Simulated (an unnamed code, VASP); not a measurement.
## Hf4H3 in VASP and in the unnamed code

```xyz
7
Lattice="3.2272 0.0000 0.0000 -1.6136 2.7948 0.0000 0.0000 0.0000 10.8346" Properties=species:S:1:pos:R:3 pbc="T T T"
Hf    0.0000    0.0000   10.6419
Hf    0.0000    1.8632    2.7562
Hf    1.6136    0.9316    5.5533
Hf    0.0000    1.8632    8.0786
H     0.0000    1.8632    0.7003
H     0.0000    0.0000    1.9594
H     1.6136    0.9316    3.4912
```

Alike in both runs: task relaxation of cell and atoms; functional PBE; k mesh 12 × 12 × 4; occupations gaussian, width 0.1 eV; no spin polarisation.

```csv
,VASP,unnamed code
version,VASP 6.6.1,unnamed code
potentials or method,"VASP PAW PBE potentials, release 64 (Hf_pv, H)","scalar-relativistic, plane waves, PAW"
plane-wave cutoff (eV),600,420
valence electrons in the cell,43,107
```

The unnamed code gave:

```
gap on the k mesh at the Fermi level, each at its own relaxed structure (eV)  : none
relaxed volume (Å³/atom)                                                      : 13.97
relaxed length of the cell vector where the two differ most in proportion (Å) : 3.231
```

Question: What did VASP give for the same quantities?

Answer: gap on the k mesh at the Fermi level, each at its own relaxed structure (eV): none; relaxed volume (Å³/atom): 13.91; relaxed length of the cell vector where the two differ most in proportion (Å): 3.226.

A gap of «none» marks a metal or a gap that the smearing closes. VASP's potentials hold 43 valence electrons a cell and the unnamed code's 107, so a difference there can come from the potentials and not from the codes.

Spin-orbit coupling is off throughout.

Time and hardware:

- unnamed code: 77 s of wall time on 1 thread of an AMD EPYC 9R45 (Zen 5), started by `dft run input.yaml --threads 1 --pin off --max-ram 2560MiB --backend cpu --events-out ev --progress --plain --runs-dir out`.

Each time is that of a single run on a host shared with other jobs, which can slow it. The unnamed code's time covers its whole relaxation, of 4 steps. The unnamed code was a development build. These times show the scale of the cost.
